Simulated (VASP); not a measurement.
## TaI3: single point with LDA+U

The system is TaI3.

```
CELL_PARAMETERS angstrom
5.87868 0.00000 0.00000
0.00000 5.87868 0.00000
0.00000 0.00000 5.87868
ATOMIC_POSITIONS crystal
Ta 0.00000 0.00000 0.00000
I 0.50000 0.00000 0.00000
I 0.00000 0.00000 0.50000
I 0.00000 0.50000 0.00000
```

| Quantity | Value |
| --- | --- |
| Program | VASP 6.6.1 |
| Task | single point |
| Functional | LDA |
| Potentials or basis | VASP PAW LDA potentials, release 64 (Ta_pv, I) |
| Cutoff | 500 eV |
| k mesh | 3 × 3 × 3 |
| Occupations | gaussian, width 0.05 eV |
| Spin | collinear spin |
| Starting moments | [1.68, -0.08, -0.08, -0.08] μB |
| Hubbard terms | Ta d U = 4.0 eV, J = 0.7 eV |

- Pressure: -4.0 GPa
- Net moment: 1.26 μB per cell
- Site moments: Ta +1.00; I -0.01 μB
- Valence electrons inside the program's atomic spheres: Ta 8.44; I 4.28

Levels at points of the mesh, in eV from the Fermi level:
Spin up:
```csv
k point,band 13,band 14,band 15,band 16,band 17,band 18,band 19,band 20,band 21,band 22
"(0.00, 0.00, 0.00)",-2.24,-2.24,-2.24,-0.94,-0.94,-0.94,-0.80,-0.80,-0.76,2.91
```
Spin down:
| k point | band 13 | band 14 | band 15 | band 16 | band 17 | band 18 |
| --- | --- | --- | --- | --- | --- | --- |
| (0.00, 0.00, 0.00) | -2.22 | -2.22 | -2.22 | -0.39 | -0.39 | -0.39 |

Eigenvalues of the final occupation matrices:
```csv
site,spin,trace,eigenvalues
site 1 d,1,1.52,0.20 0.20 0.20 0.45 0.45
site 1 d,2,0.59,0.11 0.11 0.12 0.12 0.12
```

It took 48 s on 1 thread of Intel Xeon 8481C, on a shared host, peak memory 0.28 GiB.

Caveat: the cell stands under tension; spin-orbit coupling is left out, which moves the levels of the heavy elements.
